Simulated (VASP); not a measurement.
# Ag2Cl3 (P-3m1) in VASP: relaxation of cell and atoms with PBE

Aim: the relaxation of cell and atoms of Ag2Cl3 with PBE.

Everything below comes from runs of VASP 6.6.1. Logs are shortened: lines on timing, memory, paths and dates and some standing lists are left out, and cuts for length are marked.

### 1 The cell of the first run

Symmetry: P-3m1, No. 164, trigonal system. The conventional cell has a = 4.385 Å, b = 4.385 Å, c = 6.822 Å, α = 90.00°, β = 90.00°, γ = 120.00°. Within 3.5 Å of Ag (site symmetry 3m) lie 7 Cl at 2.64 to 3.03 Å. Within 4.0 Å of Cl (site symmetry -3m) lie 6 Ag at 3.03 Å and 6 Cl at 3.50 Å. Cl (site symmetry 3m) has 4 Ag at 2.64 to 2.73 Å and 6 Cl at 3.21 to 3.50 Å within 3.6 Å.

### 2 Relaxation of cell and atoms, PBE

Input file INCAR:

```
SYSTEM = Ag2Cl3
PREC = Accurate
ENCUT = 630
EDIFF = 1E-7
ISMEAR = 0
SIGMA = 0.1
LREAL = .FALSE.
LASPH = .TRUE.
NELM = 120
ALGO = Normal
ISIF = 3
LWAVE = .FALSE.
LCHARG = .FALSE.
GGA = PE
IBRION = 2
NSW = 90
EDIFFG = -0.04
GGA_COMPAT = .FALSE.
NELMIN = 4
```

Input file KPOINTS:

```
Automatic mesh
0
G
  6 6 4
  0 0 0
```

Input file POSCAR:

```
Ag2Cl3
1.0
    4.3845124857      0.0000000000      0.0000000000
   -2.1922562428      3.7970991958      0.0000000000
    0.0000000000      0.0000000000      6.8215892226
Ag Cl
2 3
Direct
    0.3333333333      0.6666666667      0.2450000000
    0.6666666667      0.3333333333      0.7550000000
    0.0000000000      0.0000000000      0.0000000000
    0.3333333333      0.6666666667      0.6450000000
    0.6666666667      0.3333333333      0.3550000000
```

Potentials or basis: VASP PAW PBE potentials, release 64 (Ag_sv_GW, Cl).

Started as:

```bash
cat potpaw_PBE.64/Ag_sv_GW/POTCAR potpaw_PBE.64/Cl/POTCAR > POTCAR
mpirun -np 1 vasp_std > vasp.out
```

OUTCAR:

```text
SYSTEM = Ag2Cl3
   PREC = Accurate
   ENCUT = 630
   EDIFF = 1E-7
   ISMEAR = 0
   LREAL = .FALSE.
   LASPH = .TRUE.
   NELM = 120
   ISIF = 3
   GGA = PE
   IBRION = 2
   NSW = 90
   EDIFFG = -0.04
   NELMIN = 4

 ion  position               nearest neighbor table
   1  0.333  0.667  0.245-   5 2.64   5 2.64   5 2.64
   2  0.667  0.333  0.755-   4 2.64   4 2.64   4 2.64
   3  0.000  0.000  0.000-
   4  0.333  0.667  0.645-   2 2.64   2 2.64   2 2.64
   5  0.667  0.333  0.355-   1 2.64   1 2.64   1 2.64

  LATTYP: Found a hexagonal cell.
 ALAT       =     4.3845124857
 C/A-ratio  =     1.5558375634

  Lattice vectors:

 A1 = (   4.3845124857,   0.0000000000,   0.0000000000)
 A2 = (  -2.1922562428,   3.7970991958,   0.0000000000)
 A3 = (   0.0000000000,   0.0000000000,   6.8215892226)

Analysis of symmetry for initial positions (statically):
=====================================================================
 Subroutine PRICEL returns:
 Original cell was already a primitive cell.

 Routine SETGRP: Setting up the symmetry group for a
 hexagonal supercell.

 Subroutine GETGRP returns: Found 12 space group operations
 (whereof 12 operations were pure point group operations)
 out of a pool of 24 trial point group operations.

The static configuration has the point symmetry D_3d.

Analysis of symmetry for dynamics (positions and initial velocities):
=====================================================================
 Subroutine PRICEL returns:
 Original cell was already a primitive cell.

 Routine SETGRP: Setting up the symmetry group for a
 hexagonal supercell.

 Subroutine GETGRP returns: Found 12 space group operations
 (whereof 12 operations were pure point group operations)
 out of a pool of 24 trial point group operations.

The dynamic configuration has the point symmetry D_3d.

 Subroutine INISYM returns: Found 12 space group operations
 (whereof 12 operations are pure point group operations),
 and found     1 'primitive' translations

----------------------------------------------------------------------------------------

                                     Primitive cell

  volume of cell :     113.5687

  direct lattice vectors                    reciprocal lattice vectors
     4.384512486  0.000000000  0.000000000     0.228075528  0.131679467  0.000000000
    -2.192256243  3.797099196  0.000000000     0.000000000  0.263358935  0.000000000
     0.000000000  0.000000000  6.821589223     0.000000000  0.000000000  0.146593406

  length of vectors
     4.384512486  4.384512486  6.821589223     0.263358935  0.263358935  0.146593406

  position of ions in fractional coordinates (direct lattice)
     0.333333333  0.666666667  0.245000000
     0.666666667  0.333333333  0.755000000
     0.000000000  0.000000000  0.000000000
     0.333333333  0.666666667  0.645000000
     0.666666667  0.333333333  0.355000000

  ion indices of the primitive-cell ions
   primitive index   ion index
                 1           1
                 2           2
                 3           3
                 4           4
                 5           5

----------------------------------------------------------------------------------------

 KPOINTS: Automatic mesh

Automatic generation of k-mesh.
 Grid dimensions read from file:
 generate k-points for:    6    6    4

 Generating k-lattice:

  Cartesian coordinates                     Fractional coordinates (reciprocal lattice)
     0.038012588  0.021946578  0.000000000     0.166666667  0.000000000  0.000000000
     0.000000000  0.043893156  0.000000000     0.000000000  0.166666667  0.000000000
     0.000000000  0.000000000  0.036648352     0.000000000  0.000000000  0.250000000

  Length of vectors
     0.043893156  0.043893156  0.036648352

  Shift w.r.t. Gamma in fractional coordinates (k-lattice)
     0.000000000  0.000000000  0.000000000

 Subroutine IBZKPT returns following result:
 ===========================================

 Found     24 irreducible k-points:

 Following reciprocal coordinates:
            Coordinates               Weight
  0.000000  0.000000  0.000000      1.000000
  0.166667  0.000000  0.000000      6.000000
  0.333333 -0.000000  0.000000      6.000000
  0.500000  0.000000  0.000000      3.000000
  0.166667  0.166667  0.000000      6.000000
  0.333333  0.166667  0.000000     12.000000
[... 16 lines left out ...]
  0.333333  0.166667  0.500000     12.000000
  0.333333  0.333333  0.500000      2.000000
   k-points           NKPTS =     24   k-points in BZ     NKDIM =     24   number of bands    NBANDS=     35
   number of dos      NEDOS =    301   number of ions     NIONS =      5
   total plane-waves  NPLWV =  72576
   dimension x,y,z NGX =    36 NGY =   36 NGZ =   56
   dimension x,y,z NGXF=    72 NGYF=   72 NGZF=  112
   ions per type =               2   3
   NGX,Y,Z   is equivalent  to a cutoff of  13.65, 13.65, 13.65 a.u.
   NGXF,Y,Z  is equivalent  to a cutoff of  27.30, 27.30, 27.30 a.u.
 SYSTEM =  Ag2Cl3
   PREC   = accura    normal or accurate (medium, high low for compatibility)
   ISTART =      0    job   : 0-new  1-cont  2-samecut
   ICHARG =      2    charge: 1-file 2-atom 10-const
   ISPIN  =      1    spin polarized calculation?
   LNONCOLLINEAR =      F non collinear calculations
   LSORBIT =      F    spin-orbit coupling
   LASPH  =      T    aspherical Exc in radial PAW
   ENCUT  =  630.0 eV  46.30 Ry    6.80 a.u.   8.97  8.97 13.96*2*pi/ulx,y,z
   NELM   =    120;   NELMIN=  4; NELMDL= -5     # of ELM steps
   EDIFF  = 0.1E-06   stopping-criterion for ELM
   LREAL  =      F    real-space projection
   EDIFFG = -.4E-01   stopping-criterion for IOM
   NSW    =     90    number of steps for IOM
   IBRION =      2    ionic relax: 0-MD 1-quasi-New 2-CG
   NFREE  =      1    steps in history (QN), initial steepest desc. (CG)
   ISIF   =      3    stress and relaxation
   ISYM   =      2    0-nonsym 1-usesym 2-fastsym
   POTIM  = 0.5000    time-step for ionic-motion
   TEBEG  =    0.0;   TEEND  =   0.0 temperature during run
   PSTRESS=    0.0 pullay stress
   NELECT =      59.0000    total number of electrons
   NUPDOWN=      -1.0000    fix difference up-down
   EMIN   =  10.00;   EMAX   =-10.00  energy-range for DOS
   EFERMI =   0.00;   METHOD = LEGACY
   ISMEAR =     0;   SIGMA  =   0.10  broadening in eV -4-tet -1-fermi 0-gaus
   EFERMI_NEDOS =   21; number of points for ismear=-14 and -15
   IALGO  =     38    algorithm
   IMIX   =      4    mixing-type and parameters
     AMIX     =   0.40;   BMIX     =  1.00
     AMIX_MAG =   1.60;   BMIX_MAG =  1.00
  volume/ion in A,a.u.               =      22.71       153.28
  Fermi-wavevector in a.u.,A,eV,Ry     =   1.316051  2.486975 23.565141  1.731989
  Thomas-Fermi vector in A             =   2.446190
   LORBIT       =      0    0 simple, 1 ext, 2 COOP (PROOUT), +10 PAW based schemes
   GGA     = PE    functional components
   LHFCALC =     F    Hartree Fock is set to
   AEXX    =    0.0000 exact exchange contribution
   IVDW    =     0    specifies the selected vdW correction
   LEPSILON=     F    determine dielectric tensor
   LRPA    =     F    only Hartree local field effects (RPA)
 conjugate gradient relaxation of ions
 non-spin polarized calculation
 Gauss-broadening in eV      SIGMA  =   0.10
  energy-cutoff  :      630.00
  volume of cell :      113.57
 maximum number of plane-waves:      4104
   NGX = 17   NGY = 17   NGZ = 27

--------------------------------------- Ionic step        1  -------------------------------------------

 number of electron      58.9999976 magnetization

 Free energy of the ion-electron system (eV)
  ---------------------------------------------------
  ext. energy  EPLUGINS =         0.00000000
  ---------------------------------------------------
  free energy    TOTEN  =        -7.97324897 eV

  energy without entropy =       -7.90836685  energy(sigma->0) =       -7.94080791

------------------------ aborting loop because EDIFF is reached ----------------------------------------

  FORCE on cell =-STRESS in cart. coord.  units (eV):
  Direction    XX          YY          ZZ          XY          YZ          ZX
  --------------------------------------------------------------------------------------
  -------------------------------------------------------------------------------------
  Total       -0.4327661     -0.4327661      2.4086825     -0.0000000      0.0000000      0.0000000
  in kB       -6.1052714     -6.1052714     33.9806215     -0.0000000      0.0000000      0.0000000
  external PRESSURE =       7.2566929 kB  Pullay stress =       0.0000000 kB

 VOLUME and BASIS-vectors are now :
 -----------------------------------------------------------------------------
  energy-cutoff  :      630.00
  volume of cell :      113.57
      direct lattice vectors                 reciprocal lattice vectors
     4.384512486  0.000000000  0.000000000     0.228075528  0.131679467  0.000000000
    -2.192256243  3.797099196  0.000000000     0.000000000  0.263358935  0.000000000
     0.000000000  0.000000000  6.821589223     0.000000000  0.000000000  0.146593406

 POSITION                                       TOTAL-FORCE (eV/Angst)
 -----------------------------------------------------------------------------------
     -0.00000      2.53140      1.67129        -0.000000      0.000000     -0.325720
      2.19226      1.26570      5.15030         0.000000     -0.000000      0.325720
      0.00000      0.00000      0.00000         0.000000      0.000000     -0.000000
     -0.00000      2.53140      4.39993         0.000000     -0.000000      0.636594
      2.19226      1.26570      2.42166         0.000000      0.000000     -0.636594
 -----------------------------------------------------------------------------------
    total drift:                               -0.000000      0.000000      0.000000

  FREE ENERGIE OF THE ION-ELECTRON SYSTEM (eV)
  ---------------------------------------------------
  free  energy   TOTEN  =        -7.9732489705 eV
[... 221 lines left out ...]
 POSITION                                       TOTAL-FORCE (eV/Angst)
 -----------------------------------------------------------------------------------
     -0.00000      2.33726      1.75894         0.000000     -0.000000     -0.378775
      2.02413      1.16863      6.87450        -0.000000      0.000000      0.378775
     -0.00000      0.00000      8.63345         0.000000     -0.000000      0.000000
     -0.00000      2.33726      5.92830         0.000000     -0.000000     -0.278690
      2.02413      1.16863      2.70515        -0.000000      0.000000      0.278690
 -----------------------------------------------------------------------------------
    total drift:                               -0.000000      0.000000      0.000000

  FREE ENERGIE OF THE ION-ELECTRON SYSTEM (eV)
  ---------------------------------------------------
  free  energy   TOTEN  =        -8.5160769970 eV

  energy  without entropy=       -8.4931548417  energy(sigma->0) =       -8.50461592

--------------------------------------- Ionic step        8  -------------------------------------------

 number of electron      58.9999994 magnetization

 Free energy of the ion-electron system (eV)
  ---------------------------------------------------
  ext. energy  EPLUGINS =         0.00000000
  ---------------------------------------------------
  free energy    TOTEN  =        -8.57312034 eV

  energy without entropy =       -8.54882700  energy(sigma->0) =       -8.56097367

 E-fermi :   1.4753     XC(G=0):  -9.0780

 val. band max:        1.4258681790   @ k =   0.3333   0.3333   0.5000
 cond. band min:       1.4818861768   @ k =   0.3333   0.3333   0.2500
 fundamental gap:      0.0560179978
 Fermi energy:         1.4753260922

 k-point     1 :       0.0000    0.0000    0.0000
  band No.  band energies     occupation
      1     -88.6100      2.00000
      2     -88.6099      2.00000
      3     -52.1105      2.00000
      4     -52.1093      2.00000
      5     -52.1062      2.00000
      6     -52.1062      2.00000
[... 27 lines left out ...]
     34       9.8523      0.00000
     35       9.8523      0.00000
[... 885 lines left out ...]
 VOLUME and BASIS-vectors are now :
 -----------------------------------------------------------------------------
  energy-cutoff  :      630.00
  volume of cell :      121.96
      direct lattice vectors                 reciprocal lattice vectors
     4.008384392 -0.000000000 -0.000000000     0.249477072  0.144035654  0.000000000
    -2.004192196  3.471362711 -0.000000000     0.000000000  0.288071309 -0.000000000
    -0.000000000  0.000000000  8.765281032     0.000000000  0.000000000  0.114086473

 POSITION                                       TOTAL-FORCE (eV/Angst)
 -----------------------------------------------------------------------------------
     -0.00000      2.31424      1.65628         0.000000     -0.000000     -0.002441
      2.00419      1.15712      7.10900        -0.000000      0.000000      0.002441
      0.00000      0.00000     -0.00000        -0.000000     -0.000000      0.000000
     -0.00000      2.31424      5.98806         0.000000     -0.000000     -0.005690
      2.00419      1.15712      2.77722        -0.000000      0.000000      0.005690
 -----------------------------------------------------------------------------------
    total drift:                               -0.000000     -0.000000      0.000000

  FREE ENERGIE OF THE ION-ELECTRON SYSTEM (eV)
  ---------------------------------------------------
  free  energy   TOTEN  =        -8.5731203399 eV

  energy  without entropy=       -8.5488270028  energy(sigma->0) =       -8.56097367

 reached required accuracy - stopping structural energy minimisation
```

Run time: 22 min. Hardware: 1 thread of AMD EPYC 7R43 (Zen 3), shared host; peak memory 0.29 GiB.

What came out:

```
Free energy                           : -8.5731 eV
Relaxed volume                        : 24.39 Å³/atom
Relaxed cell                          : a = 4.008 Å, b = 4.008 Å, c = 8.765 Å, α = 90.00°, β = 90.00°, γ = 120.00°
Space group after relaxing (to 0.1 Å) : P-3m1 (No. 164)
Energy gained by relaxing             : 120.0 meV/atom
Ionic steps                           : 8
Pressure after relaxing               : -0.1 GPa
Largest force after relaxing          : 0.006 eV/Å
Band gap on the k mesh                : zero (an odd number of electrons rules out a gap without spin polarisation)
```

Forces on the atoms (eV/Å):
```
Ag   0.000  0.000 -0.002
Ag   0.000  0.000  0.002
Cl   0.000  0.000  0.000
Cl   0.000  0.000 -0.006
Cl   0.000  0.000  0.006
```

The path:
| step | energy change (eV) | largest force (eV/Å) | pressure (GPa) | volume (Å³) |
| --- | --- | --- | --- | --- |
| 1 | 0.0000 | 0.6366 | 0.73 | 113.57 |
| 2 | -0.0996 | 0.5027 | -0.16 | 115.24 |
| 3 | -0.2919 | 0.3068 | -1.61 | 120.01 |
| 4 | -0.3754 | 0.4602 | -1.43 | 128.52 |
| 5 | -0.4167 | 0.6425 | 2.25 | 120.15 |
| 6 | -0.4339 | 0.5763 | 0.82 | 122.96 |
| 7 | -0.5428 | 0.3788 | 0.38 | 122.53 |
| 8 | -0.5999 | 0.0057 | -0.15 | 121.96 |

Final structure:
```
CELL_PARAMETERS angstrom
4.00838 0.00000 0.00000
-2.00419 3.47136 0.00000
0.00000 0.00000 8.76528
ATOMIC_POSITIONS crystal
Ag 0.33333 0.66667 0.18896
Ag 0.66667 0.33333 0.81104
Cl 0.00000 0.00000 0.00000
Cl 0.33333 0.66667 0.68316
Cl 0.66667 0.33333 0.31684
```

Caveat: a cell axis changed by over 15 % at a fixed basis, so the end point is rough; an odd number of electrons without spin polarisation forces a metal; a magnetic or distorted state may lie lower.

The gap in the log of VASP goes by the Fermi energy; the results here count the filled bands.